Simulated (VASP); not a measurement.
Set up this calculation in VASP 6.6.1, as the native input.

| Property | Result |
| --- | --- |
| Task | single point |
| Functional | PBE |
| Potentials or basis | VASP PAW PBE potentials, release 64 (Cu) |
| Cutoff | 600 eV |
| k mesh | 20 × 20 × 20 |
| Occupations | gaussian, width 0.1 eV |
| Spin | no spin polarisation |
| Dipole correction | no |
| Further INCAR settings | ALGO = Normal; EDIFF = 1e-06; NBANDS = 12 |

The structure of Cu lies in POSCAR:

```
Cu
1.0
    0.0000000000      1.8143713204      1.8143713204
    1.8143713204      0.0000000000      1.8143713204
    1.8143713204      1.8143713204      0.0000000000
Cu
1
Direct
    0.0000000000      0.0000000000      0.0000000000
```

The input as run:

INCAR

```
SYSTEM = Cu
ALGO     = Normal         ! electronic algorithm
EDIFF    = 1E-6           ! SCF threshold, eV
ENCUT    = 600            ! plane-wave cutoff, eV
GGA      = PE             ! functional
GGA_COMPAT= .False.      
ISIF     = 2              ! what is computed and relaxed
ISMEAR   = 0              ! smearing method
LASPH    = .True.         ! aspherical terms in the spheres
LCHARG   = .True.         ! write CHGCAR
LELF     = .True.         ! ELF
LREAL    = .False.        ! projectors in reciprocal space
LVHAR    = .True.       
LWAVE    = .False.        ! write WAVECAR
NBANDS   = 12             ! bands
NELM     = 120            ! most SCF steps
PREC     = Accurate       ! precision mode
SIGMA    = 0.1            ! smearing width, eV
```

KPOINTS

```
k-points
0
Gamma
  20 20 20
  0 0 0
```

Potentials or basis: VASP PAW PBE potentials, release 64 (Cu).

The run is started by

```bash
$ cat potpaw_PBE.64/Cu/POTCAR > POTCAR
$ mpirun -np 1 vasp_std > vasp.out
```

It gave:

| Property | Result |
| --- | --- |
| Pressure | 0.8 GPa |
| Band gap on the k mesh | zero (an odd number of electrons rules out a gap without spin polarisation) |

Wall time 21 s on 1 thread of Intel Xeon 8481C, with other jobs on the host, peak memory 0.16 GiB.
